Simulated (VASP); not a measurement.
# NbP (I4_1md) in VASP: notebook

Runs on NbP. Level: r2SCAN. Tasks: single point.

Program: VASP 6.6.1. These are calculated values, not measurements. Logs are shortened: lines on timing, memory, paths and dates and some standing lists are left out, and cuts for length are marked.

## (1) The cell of the first run

It takes space group I4_1md (No. 109, tetragonal). Conventional cell: a = 3.321 Å, b = 3.321 Å, c = 11.353 Å, α = 90.00°, β = 90.00°, γ = 90.00°. Nb (site symmetry 2mm) has 6 P at 2.52 to 2.53 Å and 8 Nb at 3.29 to 3.32 Å within 3.4 Å. Within 3.4 Å of P (site symmetry 2mm) lie 6 Nb at 2.52 to 2.53 Å and 8 P at 3.29 to 3.32 Å.

## (2) Single point, r2SCAN (15.65 Å³/atom)

File POSCAR:

```
NbP
1.0
   -1.6602577446      1.6602577446      5.6764966759
    1.6602577446     -1.6602577446      5.6764966759
    1.6602577446      1.6602577446     -5.6764966759
Nb P
2 2
Direct
    0.4999583083      0.4999583083      0.0000000000
    0.2499583083      0.7499583083      0.5000000000
    0.0826702617      0.0826702617      0.0000000000
    0.8326702617      0.3326702617      0.5000000000
```

File INCAR.step1:

```
SYSTEM = NbP
PREC = Accurate
ENCUT = 520
ISMEAR = 0
SIGMA = 0.05
LREAL = .FALSE.
LASPH = .TRUE.
NELM = 80
NBANDS = 26
GGA = PE
ALGO = Normal
EDIFF = 1E-4
LWAVE = .TRUE.
LCHARG = .FALSE.
```

File INCAR.step2:

```
SYSTEM = NbP
PREC = Accurate
ENCUT = 520
EDIFF = 1E-6
ISMEAR = 0
SIGMA = 0.05
LREAL = .FALSE.
LASPH = .TRUE.
NELM = 80
ALGO = Normal
ISIF = 2
LWAVE = .FALSE.
LCHARG = .FALSE.
METAGGA = R2SCAN
LMIXTAU = .TRUE.
NBANDS = 26
ISTART = 1
```

File KPOINTS:

```
Automatic mesh
0
G
  14 14 14
  0 0 0
```

Potentials or basis: VASP PAW PBE potentials, release 64 (Nb_sv, P).

The run is started by

```console
> cat potpaw_PBE.64/Nb_sv/POTCAR potpaw_PBE.64/P/POTCAR > POTCAR
> cp INCAR.step1 INCAR
> mpirun -np 1 vasp_std > vasp.out
> cp INCAR.step2 INCAR
> mpirun -np 1 vasp_std > vasp.out
```

OUTCAR:

```text
SYSTEM = NbP
   PREC = Accurate
   ENCUT = 520
   EDIFF = 1E-6
   ISMEAR = 0
   LREAL = .FALSE.
   LASPH = .TRUE.
   NELM = 80
   ISIF = 2
   METAGGA = R2SCAN
   ISTART = 1

 ion  position               nearest neighbor table
   1  0.500  0.500  0.000-   4 2.52   4 2.52   3 2.53   3 2.53   3 2.53   3 2.53
   2  0.250  0.750  0.500-   3 2.52   3 2.52   4 2.53   4 2.53   4 2.53   4 2.53
   3  0.083  0.083  0.000-   2 2.52   2 2.52   1 2.53   1 2.53   1 2.53   1 2.53
   4  0.833  0.333  0.500-   1 2.52   1 2.52   2 2.53   2 2.53   2 2.53   2 2.53

  LATTYP: Found a body centered tetragonal cell.
 ALAT       =     3.3205154892
 C/A-ratio  =     3.4190454430

  Lattice vectors:

 A1 = (  -1.6602577446,   1.6602577446,   5.6764966759)
 A2 = (   1.6602577446,  -1.6602577446,   5.6764966759)
 A3 = (   1.6602577446,   1.6602577446,  -5.6764966759)

Analysis of symmetry for initial positions (statically):
=====================================================================
 Subroutine PRICEL returns:
 Original cell was already a primitive cell.

 Routine SETGRP: Setting up the symmetry group for a
 body centered tetragonal supercell.

 Subroutine GETGRP returns: Found  8 space group operations
 (whereof  4 operations were pure point group operations)
 out of a pool of 16 trial point group operations.

The static configuration has the point symmetry C_2v.
 The point group associated with its full space group is C_4v.

Analysis of symmetry for dynamics (positions and initial velocities):
=====================================================================
 Subroutine PRICEL returns:
 Original cell was already a primitive cell.

 Routine SETGRP: Setting up the symmetry group for a
 body centered tetragonal supercell.

 Subroutine GETGRP returns: Found  8 space group operations
 (whereof  4 operations were pure point group operations)
 out of a pool of 16 trial point group operations.

The dynamic configuration has the point symmetry C_2v.
 The point group associated with its full space group is C_4v.

 Subroutine INISYM returns: Found  8 space group operations
 (whereof  4 operations are pure point group operations),
 and found     1 'primitive' translations

----------------------------------------------------------------------------------------

                                     Primitive cell

  volume of cell :      62.5880

  direct lattice vectors                    reciprocal lattice vectors
    -1.660257745  1.660257745  5.676496676     0.000000000  0.301158059  0.088082497
[... 93 lines left out ...]
   NSW    =      0    number of steps for IOM
   IBRION =     -1    ionic relax: 0-MD 1-quasi-New 2-CG
   NFREE  =      0    steps in history (QN), initial steepest desc. (CG)
   ISIF   =      2    stress and relaxation
   ISYM   =      2    0-nonsym 1-usesym 2-fastsym
   POTIM  = 0.5000    time-step for ionic-motion
   TEBEG  =    0.0;   TEEND  =   0.0 temperature during run
   PSTRESS=    0.0 pullay stress
   NELECT =      36.0000    total number of electrons
   NUPDOWN=      -1.0000    fix difference up-down
   EMIN   =  10.00;   EMAX   =-10.00  energy-range for DOS
   EFERMI =   0.00;   METHOD = LEGACY
   ISMEAR =     0;   SIGMA  =   0.05  broadening in eV -4-tet -1-fermi 0-gaus
   EFERMI_NEDOS =   21; number of points for ismear=-14 and -15
   IALGO  =     38    algorithm
   IMIX   =      4    mixing-type and parameters
     AMIX     =   0.40;   BMIX     =  1.00
     AMIX_MAG =   1.60;   BMIX_MAG =  1.00
  volume/ion in A,a.u.               =      15.65       105.59
  Fermi-wavevector in a.u.,A,eV,Ry     =   1.361482  2.572828 25.220206  1.853633
  Thomas-Fermi vector in A             =   2.488054
   LORBIT       =      0    0 simple, 1 ext, 2 COOP (PROOUT), +10 PAW based schemes
   METAGGA = R2SCAN    functional components
   LHFCALC =     F    Hartree Fock is set to
   AEXX    =    0.0000 exact exchange contribution
   IVDW    =     0    specifies the selected vdW correction
   LEPSILON=     F    determine dielectric tensor
   LRPA    =     F    only Hartree local field effects (RPA)
 non-spin polarized calculation
 Gauss-broadening in eV      SIGMA  =   0.05
  energy-cutoff  :      520.00
  volume of cell :       62.59
 maximum number of plane-waves:      1708
 NGX is ok and might be reduce to    48

 number of electron      36.0000001 magnetization

 Free energy of the ion-electron system (eV)
  ---------------------------------------------------
  ext. energy  EPLUGINS =         0.00000000
  ---------------------------------------------------
  free energy    TOTEN  =       -72.04489301 eV

  energy without entropy =      -72.04437921  energy(sigma->0) =      -72.04463611

 E-fermi :  10.9722     XC(G=0): -12.9995

 val. band max:       10.9711041373   @ k =  -0.1429   0.3571   0.1429
 cond. band min:      11.0255224197   @ k =  -0.0714   0.4286   0.0714
 fundamental gap:      0.0544182825
 Fermi energy:        10.9722304034

 k-point     1 :       0.0000    0.0000    0.0000
  band No.  band energies     occupation
      1     -45.7706      2.00000
      2     -45.7231      2.00000
      3     -21.3824      2.00000
      4     -21.1259      2.00000
      5     -21.1259      2.00000
      6     -20.9728      2.00000
[... 685 lines left out ...]
     25      16.1946      0.00000
     26      17.0133      0.00000

 [... further k-points ...]

------------------------ aborting loop because EDIFF is reached ----------------------------------------

  FORCE on cell =-STRESS in cart. coord.  units (eV):
  Direction    XX          YY          ZZ          XY          YZ          ZX
  --------------------------------------------------------------------------------------
  -------------------------------------------------------------------------------------
  Total        1.4099483      1.4099483      1.4359680      0.0000000      0.0000000      0.0000000
  in kB       36.0929496     36.0929496     36.7590213      0.0000000      0.0000000      0.0000000
  external PRESSURE =      36.3149735 kB  Pullay stress =       0.0000000 kB

 VOLUME and BASIS-vectors are now :
 -----------------------------------------------------------------------------
  energy-cutoff  :      520.00
  volume of cell :       62.59
      direct lattice vectors                 reciprocal lattice vectors
    -1.660257745  1.660257745  5.676496676     0.000000000  0.301158059  0.088082497
     1.660257745 -1.660257745  5.676496676     0.301158059  0.000000000  0.088082497
     1.660257745  1.660257745 -5.676496676     0.301158059  0.301158059  0.000000000

 POSITION                                       TOTAL-FORCE (eV/Angst)
 -----------------------------------------------------------------------------------
      0.00000      0.00000      5.67602        -0.000000     -0.000000     -0.003395
      1.66026      0.00000      2.83778        -0.000000     -0.000000     -0.003395
      0.00000      0.00000      0.93855         0.000000      0.000000      0.003395
      0.00000      1.66026      3.77680         0.000000      0.000000      0.003395
 -----------------------------------------------------------------------------------
    total drift:                                0.000000      0.000000      0.000080

  FREE ENERGIE OF THE ION-ELECTRON SYSTEM (eV)
  ---------------------------------------------------
  free  energy   TOTEN  =       -72.0448930056 eV

  energy  without entropy=      -72.0443792149  energy(sigma->0) =      -72.04463611
```

OUTCAR.step1:

```text
SYSTEM = NbP
   PREC = Accurate
   ENCUT = 520
   ISMEAR = 0
   LREAL = .FALSE.
   LASPH = .TRUE.
   NELM = 80
[... 927 lines left out ...]
      1.66026      0.00000      2.83778         0.000000      0.000000      0.017694
      0.00000      0.00000      0.93855        -0.000000     -0.000000     -0.017694
      0.00000      1.66026      3.77680        -0.000000     -0.000000     -0.017694
 -----------------------------------------------------------------------------------
    total drift:                                0.000000      0.000000      0.000054

  FREE ENERGIE OF THE ION-ELECTRON SYSTEM (eV)
  ---------------------------------------------------
  free  energy   TOTEN  =       -35.3022540560 eV

  energy  without entropy=      -35.3016209261  energy(sigma->0) =      -35.30193749
```

It took 89 min on 1 thread of Intel Xeon 8259CL, shared host; peak memory 0.58 GiB.

Results:

```yaml
Free_energy: -72.0449 eV
Pressure: 3.6 GPa
Largest_force: 0.003 eV/Å
Band_gap_on_the_k_mesh: zero (bands 18 and 19 overlap by 0.16 eV)
```

Forces in eV/Å, atoms in the order of the input:
```
Nb   0.000  0.000 -0.003
Nb   0.000  0.000 -0.003
P    0.000  0.000  0.003
P    0.000  0.000  0.003
```

Caveat: the cell stands under pressure; the PAW data sets were made with another functional, which shifts forces and pressure a little.

## (3) Single point, r2SCAN

This run uses another cell than the first one, of 16.01 Å³/atom.

File POSCAR:

```
NbP
1.0
   -1.6711720228      1.6711720228      5.7342557617
    1.6711720228     -1.6711720228      5.7342557617
    1.6711720228      1.6711720228     -5.7342557617
Nb P
2 2
Direct
    0.4998375995      0.4998375995      0.0000000000
    0.2498375995      0.7498375995      0.5000000000
    0.0827909705      0.0827909705      0.0000000000
    0.8327909705      0.3327909705      0.5000000000
```

File INCAR.step1:

```
SYSTEM = NbP
  PREC = Accurate
  ENCUT = 520
  ISMEAR = 0
  SIGMA = 0.05
  LREAL = .False.
  LASPH = .True.
  NELM = 80
  NBANDS = 26
  GGA = PE
  ALGO = Normal
  EDIFF = 1E-4
  LWAVE = .True.
  LCHARG = .False.
```

File INCAR.step2:

```
SYSTEM = NbP
  PREC = Accurate
  ENCUT = 520
  EDIFF = 1E-6
  ISMEAR = 0
  SIGMA = 0.05
  LREAL = .False.
  LASPH = .True.
  NELM = 80
  ALGO = Normal
  ISIF = 2
  LWAVE = .False.
  LCHARG = .False.
  METAGGA = R2SCAN
  LMIXTAU = .True.
  NBANDS = 26
  ISTART = 1
```

File KPOINTS:

```
regular mesh
0
Gamma
  14 14 14
  0 0 0
```

Potentials or basis: VASP PAW PBE potentials, release 64 (Nb_sv, P).

The run is started by

```console
> cat potpaw_PBE.64/Nb_sv/POTCAR potpaw_PBE.64/P/POTCAR > POTCAR
> cp INCAR.step1 INCAR
> mpirun -np 1 vasp_std > vasp.out
> cp INCAR.step2 INCAR
> mpirun -np 1 vasp_std > vasp.out
```

Wall time 56 min (1 thread of Intel Xeon 8259CL, shared host); peak memory 0.6 GiB.

Results (log left out):

```yaml
Free_energy: -72.0573 eV
Pressure: -1.0 GPa
Band_gap_on_the_k_mesh: zero (bands 18 and 19 overlap by 0.16 eV)
```

Stress tensor (GPa, compression positive):
```
-1.02  0.00  0.00
 0.00 -1.02  0.00
 0.00  0.00 -0.95
```

Levels at points of the mesh, in eV from the Fermi level:
| k point | band 15 | band 16 | band 17 | band 18 | band 19 | band 20 | band 21 | band 22 |
| --- | --- | --- | --- | --- | --- | --- | --- | --- |
| (0.00, 0.00, 0.00) | -2.25 | -1.82 | -1.50 | -1.50 | 0.87 | 1.67 | 2.80 | 3.28 |
| (0.50, 0.00, 0.00) | -2.51 | -2.05 | -1.62 | -0.19 | 0.08 | 1.38 | 2.60 | 2.81 |
| (0.50, 0.50, 0.00) | -3.10 | -3.10 | -0.53 | -0.53 | 3.15 | 3.15 | 3.23 | 3.23 |
| (0.50, 0.50, 0.50) | -2.78 | -2.78 | -0.67 | -0.67 | 1.24 | 1.24 | 2.43 | 2.43 |

Caveat: the PAW data sets were made with another functional, which shifts forces and pressure a little.

The gap in the log of VASP goes by the Fermi energy; the results here count the filled bands.